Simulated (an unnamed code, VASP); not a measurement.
## Two plane-wave programs on SrRuN2

File INCAR:

```
ALGO = Normal ; EDIFF = 1E-7
EDIFFG = -0.04 ; ENCUT = 600
GGA = PE ; IBRION = 2
ISIF = 3 ; ISMEAR = 0
ISPIN = 2 ; LASPH = True
LCHARG = False ; LMAXMIX = 4
LORBIT = 11 ; LREAL = False
LWAVE = False ; MAGMOM = 0 1 0 0
NELM = 150 ; NSW = 90
PREC = Accurate ; SIGMA = 0.1
```

File KPOINTS:

```
k-points
0
Gamma
  4 4 4
```

File POSCAR:

```
SrRuN2
1.0
    3.9600000000      0.0000000000      0.0000000000
    0.0000000000      3.9600000000      0.0000000000
    0.0000000000      0.0000000000      3.8647639000
Sr Ru N
1 1 2
Direct
    0.5000000000      0.5000000000      0.5000000000
    0.0000000000      0.0000000000      0.0000000000
    0.5000000000      0.0000000000      0.0000000000
    0.0000000000      0.5000000000      0.0000000000
```

Input for the unnamed code:

```yaml
crystal:
  lattice:
    - [3.96, 0.0, 0.0]
    - [0.0, 3.96, 0.0]
    - [0.0, 0.0, 3.8647639]
  atoms:
    - { symbol: Sr, position: [0.5, 0.5, 0.5] }
    - { symbol: Ru, position: [0.0, 0.0, 0.0], spin: 1.0 }
    - { symbol: "N", position: [0.5, 0.0, 0.0] }
    - { symbol: "N", position: [0.0, 0.5, 0.0] }
basis:
  ecutwfc: 420
kpoints:
  mp_grid: { grid: [4, 4, 4] }
hamiltonian:
  xc: pbe
scf:
  occupations: { method: gaussian, width: 0.1 }
  lower_state_search: "off"
output:
  forces: true
  stress: true
  eigenvalues: true
  populations: true
magnetization:
  spin_polarized: true
relax:
  adjacent_minimum: "off"
  f_tol: 0.04
  max_steps: 70
  cell: { stress_tol: 0.4 }
```

Alike in both runs: task relaxation of cell and atoms; functional PBE; k mesh 4 × 4 × 4; occupations gaussian, width 0.1 eV; collinear spin.

|  | VASP | unnamed code |
| --- | --- | --- |
| version | VASP 6.6.1 | unnamed code |
| potentials or method | VASP PAW PBE potentials, release 64 (Sr_sv, Ru_pv, N) | scalar-relativistic, plane waves, PAW |
| plane-wave cutoff (eV) | 600 | 420 |
| valence electrons in the cell | 34 | 36 |

The unnamed code gave:

```
gap on the k mesh at the Fermi level, each at its own relaxed structure (eV)  : none
net moment per atom (μB)                                                      : 0.00
relaxed volume (Å³/atom)                                                      : 14.86
relaxed length of the cell vector where the two differ most in proportion (Å) : 3.968
```

Task: What did VASP give for the same quantities?

Result: gap on the k mesh at the Fermi level, each at its own relaxed structure (eV): none; net moment per atom (μB): 0.00; relaxed volume (Å³/atom): 14.89; relaxed length of the cell vector where the two differ most in proportion (Å): 3.982.

A gap of «none» marks a metal or a gap that the smearing closes. VASP's potentials hold 34 valence electrons a cell and the unnamed code's 36, so a difference there can come from the potentials and not from the codes. The unnamed code's warnings: seeded moment not kept.

The k mesh is coarse, so the values compare programs but aren't converged.

Time and hardware:

- unnamed code: 55 s of wall time on 1 thread of an Intel Xeon at 2.5 GHz (Skylake/Cascade Lake), started by `dft run input.yaml --threads 1 --pin off --max-ram 2560MiB --backend cpu --events-out ev --progress --plain --runs-dir out`.

Each time is that of a single run on a shared host, so it is rough. The unnamed code's time covers its whole relaxation, of 5 steps. The unnamed code was a development build.
